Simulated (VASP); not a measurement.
# GaN (P6_3mc) in VASP: single point with PBE

Aim: the single point of GaN with PBE.

All numbers are computed with VASP 6.6.1; they aren't measurements. Logs are shortened: lines on timing, memory, paths and dates and some standing lists are left out, and cuts for length are marked.

## (1) The cell of the first run

The structure is hexagonal, space group P6_3mc (No. 186). The conventional cell has a = 3.174 Å, b = 3.174 Å, c = 5.156 Å, α = 90.00°, β = 90.00°, γ = 120.00°. Ga (site symmetry 3m) has 4 N at 1.93 to 1.99 Å within 2.6 Å. N (site symmetry 3m) has 4 Ga at 1.93 to 1.99 Å within 2.6 Å.

## (2) Single point, PBE

POSCAR reads:

```
GaN
1.0
    1.5870080000      2.7487770000      0.0000000000
   -1.5870080000      2.7487770000      0.0000000000
    0.0000000000      0.0000000000      5.1562780000
Ga N
2 2
Direct
    0.3333300000      0.3333400000      0.0000000000
    0.6666600000      0.6666700000      0.5000000000
    0.3333300000      0.3333400000      0.3850000000
    0.6666600000      0.6666700000      0.8850000000
```

INCAR.step1 reads:

```
PREC = Accurate ; ENCUT = 520
EDIFF = 1E-6 ; ISMEAR = -1
SIGMA = 0.1 ; LREAL = False
LASPH = True ; NELM = 120
ALGO = Normal ; ISIF = 2
LWAVE = False ; LCHARG = True
GGA = PE ; NBANDS = 26
GGA_COMPAT = False ; NEDOS = 2001
LORBIT = 11
```

KPOINTS.step1 reads:

```
Automatic mesh
0
Gamma
  9 9 5
```

INCAR.step2 reads:

```
PREC = Accurate ; ENCUT = 520
EDIFF = 1E-6 ; ISMEAR = -5
SIGMA = 0.1 ; LREAL = False
LASPH = True ; NELM = 120
ALGO = Normal ; ISIF = 2
LWAVE = False ; LCHARG = False
GGA = PE ; LORBIT = 10
NEDOS = 2001 ; ICHARG = 11
GGA_COMPAT = False
```

KPOINTS.step2 reads:

```
Automatic mesh
0
Gamma
  14 14 8
```

Potentials or basis: VASP PAW PBE potentials, release 64 (Ga_d, N).

Command:

```bash
$ cat potpaw_PBE.64/Ga_d/POTCAR potpaw_PBE.64/N/POTCAR > POTCAR
$ cp INCAR.step1 INCAR
$ cp KPOINTS.step1 KPOINTS
$ mpirun -np 1 vasp_std > vasp.out
$ cp INCAR.step2 INCAR
$ cp KPOINTS.step2 KPOINTS
$ mpirun -np 1 vasp_std > vasp.out
```

OUTCAR:

```text
PREC = Accurate
   ENCUT = 520
   EDIFF = 1E-6
   ISMEAR = -5
   LREAL = False
   LASPH = True
   NELM = 120
   ISIF = 2
   GGA = PE
   LORBIT = 10
   ICHARG = 11

 ion  position               nearest neighbor table
   1  0.333  0.333  0.000-   4 1.93   4 1.93   4 1.93   3 1.99
   2  0.667  0.667  0.500-   3 1.93   3 1.93   3 1.93   4 1.99
   3  0.333  0.333  0.385-   2 1.93   2 1.93   2 1.93   1 1.99
   4  0.667  0.667  0.885-   1 1.93   1 1.93   1 1.93   2 1.99

  LATTYP: Found a hexagonal cell.
 ALAT       =     3.1740147113
 C/A-ratio  =     1.6245287023

  Lattice vectors:

 A1 = (   1.5870080000,  -2.7487770000,   0.0000000000)
 A2 = (   1.5870080000,   2.7487770000,   0.0000000000)
 A3 = (   0.0000000000,   0.0000000000,   5.1562780000)

Analysis of symmetry for initial positions (statically):
=====================================================================
 Subroutine PRICEL returns:
 Original cell was already a primitive cell.

 Routine SETGRP: Setting up the symmetry group for a
 hexagonal supercell.

 Subroutine GETGRP returns: Found  4 space group operations
 (whereof  1 operations were pure point group operations)
 out of a pool of 24 trial point group operations.

The static configuration has the point symmetry C_1 .
 The point group associated with its full space group is C_2v.

Analysis of symmetry for dynamics (positions and initial velocities):
=====================================================================
 Subroutine PRICEL returns:
 Original cell was already a primitive cell.

 Routine SETGRP: Setting up the symmetry group for a
 hexagonal supercell.

 Subroutine GETGRP returns: Found  4 space group operations
 (whereof  1 operations were pure point group operations)
 out of a pool of 24 trial point group operations.

The dynamic configuration has the point symmetry C_1 .
 The point group associated with its full space group is C_2v.

 Subroutine INISYM returns: Found  4 space group operations
 (whereof  1 operations are pure point group operations),
 and found     1 'primitive' translations

----------------------------------------------------------------------------------------

                                     Primitive cell

  volume of cell :      44.9868

  direct lattice vectors                    reciprocal lattice vectors
     1.587008000  2.748777000  0.000000000     0.315058273  0.181899077  0.000000000
    -1.587008000  2.748777000  0.000000000    -0.315058273  0.181899077  0.000000000
     0.000000000  0.000000000  5.156278000     0.000000000  0.000000000  0.193938341

  length of vectors
     3.174014711  3.174014711  5.156278000     0.363798007  0.363798007  0.193938341

  position of ions in fractional coordinates (direct lattice)
     0.333330000  0.333340000  0.000000000
     0.666660000  0.666670000  0.500000000
     0.333330000  0.333340000  0.385000000
     0.666660000  0.666670000  0.885000000

  ion indices of the primitive-cell ions
   primitive index   ion index
                 1           1
                 2           2
                 3           3
                 4           4

----------------------------------------------------------------------------------------

 KPOINTS: Automatic mesh

Automatic generation of k-mesh.
 Grid dimensions read from file:
 generate k-points for:   14   14    8

 Generating k-lattice:

  Cartesian coordinates                     Fractional coordinates (reciprocal lattice)
     0.022504162  0.012992791  0.000000000     0.071428571 -0.000000000  0.000000000
    -0.022504162  0.012992791  0.000000000    -0.000000000  0.071428571  0.000000000
     0.000000000  0.000000000  0.024242293     0.000000000  0.000000000  0.125000000

  Length of vectors
     0.025985572  0.025985572  0.024242293

  Shift w.r.t. Gamma in fractional coordinates (k-lattice)
     0.000000000  0.000000000  0.000000000

 TETIRR: Found   2352 inequivalent tetrahedra from     9408

 Subroutine IBZKPT returns following result:
 ===========================================

 Found    285 irreducible k-points:

 Following reciprocal coordinates:
            Coordinates               Weight
  0.000000  0.000000  0.000000      1.000000
  0.071429 -0.000000  0.000000      4.000000
  0.071429  0.071429  0.000000      2.000000
  0.142857 -0.000000  0.000000      4.000000
  0.142857  0.142857  0.000000      2.000000
  0.214286  0.000000  0.000000      4.000000
[... 16 lines left out ...]
 -0.071429  0.214286  0.000000      4.000000
  0.357143  0.071429  0.000000      4.000000
 [... further k-points ...]
   k-points           NKPTS =    285   k-points in BZ     NKDIM =    285   number of bands    NBANDS=     22
   number of dos      NEDOS =   2001   number of ions     NIONS =      4
   total plane-waves  NPLWV =  23040
   dimension x,y,z NGX =    24 NGY =   24 NGZ =   40
   dimension x,y,z NGXF=    48 NGYF=   48 NGZF=   80
   ions per type =               2   2
   NGX,Y,Z   is equivalent  to a cutoff of  12.57, 12.57, 12.90 a.u.
   NGXF,Y,Z  is equivalent  to a cutoff of  25.14, 25.14, 25.79 a.u.
 SYSTEM =  unknown system
   PREC   = accura    normal or accurate (medium, high low for compatibility)
   ISTART =      0    job   : 0-new  1-cont  2-samecut
   ICHARG =     11    charge: 1-file 2-atom 10-const
   ISPIN  =      1    spin polarized calculation?
   LNONCOLLINEAR =      F non collinear calculations
   LSORBIT =      F    spin-orbit coupling
   LASPH  =      T    aspherical Exc in radial PAW
   ENCUT  =  520.0 eV  38.22 Ry    6.18 a.u.   5.90  5.90  9.59*2*pi/ulx,y,z
   NELM   =    120;   NELMIN=  2; NELMDL=  0     # of ELM steps
   EDIFF  = 0.1E-05   stopping-criterion for ELM
   LREAL  =      F    real-space projection
   EDIFFG = 0.1E-04   stopping-criterion for IOM
   NSW    =      0    number of steps for IOM
   IBRION =     -1    ionic relax: 0-MD 1-quasi-New 2-CG
   NFREE  =      0    steps in history (QN), initial steepest desc. (CG)
   ISIF   =      2    stress and relaxation
   ISYM   =      2    0-nonsym 1-usesym 2-fastsym
   POTIM  = 0.5000    time-step for ionic-motion
   TEBEG  =    0.0;   TEEND  =   0.0 temperature during run
   PSTRESS=    0.0 pullay stress
   NELECT =      36.0000    total number of electrons
   NUPDOWN=      -1.0000    fix difference up-down
   EMIN   =  10.00;   EMAX   =-10.00  energy-range for DOS
   EFERMI =   0.00;   METHOD = LEGACY
   ISMEAR =    -5;   SIGMA  =   0.10  broadening in eV -4-tet -1-fermi 0-gaus
   EFERMI_NEDOS =   21; number of points for ismear=-14 and -15
   IALGO  =     38    algorithm
   IMIX   =      4    mixing-type and parameters
     AMIX     =   0.40;   BMIX     =  1.00
     AMIX_MAG =   1.60;   BMIX_MAG =  1.00
  volume/ion in A,a.u.               =      11.25        75.90
  Fermi-wavevector in a.u.,A,eV,Ry     =   1.519897  2.872188 31.430620  2.310085
  Thomas-Fermi vector in A             =   2.628820
   LORBIT       =     10    0 simple, 1 ext, 2 COOP (PROOUT), +10 PAW based schemes
   GGA     = PE    functional components
   LHFCALC =     F    Hartree Fock is set to
   AEXX    =    0.0000 exact exchange contribution
   IVDW    =     0    specifies the selected vdW correction
   LEPSILON=     F    determine dielectric tensor
   LRPA    =     F    only Hartree local field effects (RPA)
 non-spin polarized calculation
 Fermi weights with tetrahedron method with Bloechl corrections
  energy-cutoff  :      520.00
  volume of cell :       44.99
 maximum number of plane-waves:      1231

 number of electron      36.0000012 magnetization

 Free energy of the ion-electron system (eV)
  ---------------------------------------------------
  ext. energy  EPLUGINS =         0.00000000
  ---------------------------------------------------
  free energy    TOTEN  =       -24.25315058 eV

  energy without entropy =      -24.25315058  energy(sigma->0) =      -24.25315058

 E-fermi :   5.5419     XC(G=0): -11.7511

 val. band max:        5.5399749250   @ k =   0.0000   0.0000   0.0000
 cond. band min:       7.5175051922   @ k =   0.0000   0.0000   0.0000
 fundamental gap:      1.9775302671
 Fermi energy:         5.5419411878

 k-point     1 :       0.0000    0.0000    0.0000
  band No.  band energies     occupation
      1     -10.6333      2.00000
      2      -9.6803      2.00000
      3      -7.9562      2.00000
      4      -7.9562      2.00000
      5      -7.9436      2.00000
      6      -7.8954      2.00000
[... 14 lines left out ...]
     21      14.8127      0.00000
     22      15.4377      0.00000

 k-point     2 :       0.0714   -0.0000    0.0000
  band No.  band energies     occupation
      1     -10.5805      2.00000
      2      -9.6645      2.00000
      3      -7.9583      2.00000
      4      -7.9478      2.00000
      5      -7.9212      2.00000
      6      -7.8894      2.00000
[... 14 lines left out ...]
     21      14.6835      0.00000
     22      15.0493      0.00000

 k-point     3 :       0.0714    0.0714    0.0000
  band No.  band energies     occupation
      1     -10.5805      2.00000
      2      -9.6645      2.00000
      3      -7.9583      2.00000
      4      -7.9478      2.00000
      5      -7.9212      2.00000
      6      -7.8894      2.00000
[... 14 lines left out ...]
     21      14.6825      0.00000
     22      15.0439      0.00000

 k-point     4 :       0.1429   -0.0000    0.0000
  band No.  band energies     occupation
      1     -10.4323      2.00000
      2      -9.6236      2.00000
      3      -7.9430      2.00000
      4      -7.9258      2.00000
      5      -7.8734      2.00000
      6      -7.8659      2.00000
[... 14 lines left out ...]
     21      14.0171      0.00000
     22      14.6114      0.00000

 k-point     5 :       0.1429    0.1429    0.0000
  band No.  band energies     occupation
      1     -10.4323      2.00000
      2      -9.6236      2.00000
      3      -7.9430      2.00000
      4      -7.9258      2.00000
      5      -7.8735      2.00000
      6      -7.8659      2.00000
[... 14 lines left out ...]
     21      14.0172      0.00000
     22      14.6114      0.00000

 k-point     6 :       0.2143    0.0000    0.0000
  band No.  band energies     occupation
      1     -10.2200      2.00000
      2      -9.5725      2.00000
      3      -7.9176      2.00000
      4      -7.8994      2.00000
      5      -7.8313      2.00000
      6      -7.8095      2.00000
[... 14 lines left out ...]
     21      13.2892      0.00000
     22      14.2289      0.00000

 k-point     7 :       0.2143    0.2143    0.0000
  band No.  band energies     occupation
      1     -10.2200      2.00000
      2      -9.5725      2.00000
      3      -7.9176      2.00000
      4      -7.8994      2.00000
      5      -7.8313      2.00000
      6      -7.8095      2.00000
[... 324 lines left out ...]
      6      -7.8371      2.00000
[... 14 lines left out ...]
     21      13.6426      0.00000
     22      14.1084      0.00000

 k-point    21 :       0.2857    0.0714    0.0000
  band No.  band energies     occupation
      1     -10.0805      2.00000
      2      -9.5434      2.00000
      3      -7.8991      2.00000
      4      -7.8916      2.00000
      5      -7.8101      2.00000
      6      -7.7886      2.00000
[... 14 lines left out ...]
     21      12.9826      0.00000
     22      13.8827      0.00000

 k-point    22 :       0.2143    0.2857    0.0000
  band No.  band energies     occupation
      1     -10.0805      2.00000
      2      -9.5434      2.00000
      3      -7.8991      2.00000
      4      -7.8916      2.00000
      5      -7.8101      2.00000
      6      -7.7886      2.00000
[... 14 lines left out ...]
     21      12.9827      0.00000
     22      13.8827      0.00000

 k-point    23 :      -0.0714    0.2143    0.0000
  band No.  band energies     occupation
      1     -10.0805      2.00000
      2      -9.5434      2.00000
      3      -7.8991      2.00000
      4      -7.8916      2.00000
      5      -7.8101      2.00000
      6      -7.7886      2.00000
[... 14 lines left out ...]
     21      12.9826      0.00000
     22      13.8826      0.00000

 k-point    24 :       0.3571    0.0714    0.0000
  band No.  band energies     occupation
      1      -9.8777      2.00000
      2      -9.5072      2.00000
      3      -7.8894      2.00000
      4      -7.8772      2.00000
      5      -7.7710      2.00000
      6      -7.7447      2.00000
[... 14 lines left out ...]
     21      12.3821      0.00000
     22      13.9405      0.00000

 [... further k-points ...]

------------------------ aborting loop because EDIFF is reached ----------------------------------------

  FORCE on cell =-STRESS in cart. coord.  units (eV):
  Direction    XX          YY          ZZ          XY          YZ          ZX
  --------------------------------------------------------------------------------------
  -------------------------------------------------------------------------------------
  Total        2.5026881      2.5036452      1.4935505      0.0000000      0.0000000      0.0000000
  in kB       89.1317361     89.1658233     53.1919054      0.0000000      0.0000000      0.0000000
  external PRESSURE =      77.1631549 kB  Pullay stress =       0.0000000 kB

 VOLUME and BASIS-vectors are now :
 -----------------------------------------------------------------------------
  energy-cutoff  :      520.00
  volume of cell :       44.99
      direct lattice vectors                 reciprocal lattice vectors
     1.587008000  2.748777000  0.000000000     0.315058273  0.181899077  0.000000000
    -1.587008000  2.748777000  0.000000000    -0.315058273  0.181899077  0.000000000
     0.000000000  0.000000000  5.156278000     0.000000000  0.000000000  0.193938341

 POSITION                                       TOTAL-FORCE (eV/Angst)
 -----------------------------------------------------------------------------------
     -0.00002      1.83253      0.00000         0.000000     -0.000268      0.441161
     -0.00002      3.66503      2.57814         0.000000      0.000268      0.441161
     -0.00002      1.83253      1.98517         0.000000     -0.000258     -0.441161
     -0.00002      3.66503      4.56331         0.000000      0.000258     -0.441161
 -----------------------------------------------------------------------------------
    total drift:                               -0.000001      0.000001      0.000967

  FREE ENERGIE OF THE ION-ELECTRON SYSTEM (eV)
  ---------------------------------------------------
  free  energy   TOTEN  =       -24.2531505818 eV

  energy  without entropy=      -24.2531505818  energy(sigma->0) =      -24.25315058

 total charge

# of ion       s       p       d       tot
------------------------------------------
    1        0.791   0.917  10.190  11.898
    2        0.791   0.917  10.190  11.898
    3        1.224   2.536   0.000   3.760
    4        1.224   2.536   0.000   3.760
--------------------------------------------------
tot          4.029   6.905  20.381  31.316
```

Wall time 3.9 min (1 thread of Intel Xeon 8481C, shared host); peak memory 0.34 GiB.

Results:

| Quantity | Value |
| --- | --- |
| Valence electrons inside the program's atomic spheres | Ga 11.90; N 3.76 |
